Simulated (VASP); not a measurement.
Write the native input for VASP 6.6.1 that does the following.

| Item | Value |
| --- | --- |
| Task | single point |
| Functional | LDA |
| Potentials or basis | VASP PAW LDA potentials, release 64 (Sr_sv, Ti_sv, O) |
| Cutoff | 600 eV |
| k mesh | 9 × 9 × 9 |
| Occupations | gaussian, width 0.1 eV |
| Spin | no spin polarisation |
| Dipole correction | no |
| Further INCAR settings | ALGO = Normal; EDIFF = 1e-06; NBANDS = 28 |

The structure of SrTiO3 lies in POSCAR:

```
SrTiO3
1.0
    3.9749643228      0.0000000000      0.0000000000
    0.0000000000      3.9749643228      0.0000000000
    0.0000000000      0.0000000000      3.7137407616
Sr Ti O
1 1 3
Direct
    0.0000000000      0.0000000000      0.0000000000
    0.5000000000      0.5000000000      0.5000000000
    0.0000000000      0.5000000000      0.5000000000
    0.5000000000      0.0000000000      0.5000000000
    0.5000000000      0.5000000000      0.0000000000
```

These files were run (other wordings do the same):

INCAR

```
PREC = Accurate
ENCUT = 600
EDIFF = 1E-6
ISMEAR = 0
SIGMA = 0.1
LREAL = F
LASPH = T
NELM = 120
ALGO = Normal
ISIF = 2
LWAVE = F
LCHARG = F
NBANDS = 28
GGA_COMPAT = F
```

KPOINTS

```
regular mesh
0
Gamma
  9 9 9
```

Potentials or basis: VASP PAW LDA potentials, release 64 (Sr_sv, Ti_sv, O).

Run with:

```console
$ cat potpaw_LDA.64/Sr_sv/POTCAR potpaw_LDA.64/Ti_sv/POTCAR potpaw_LDA.64/O/POTCAR > POTCAR
$ mpirun -np 1 vasp_std > vasp.out
```

It gave:

* Pressure: -2.5 GPa
* Band gap on the k mesh: 1.74 eV (least direct gap 1.98 eV)

Caveat: the stress differs along the axes, from -9 to 10 GPa.

It took 99 s on 1 thread of Intel(R) Xeon(R) Processor (Emerald Rapids) (shared host), peak memory 0.27 GiB.
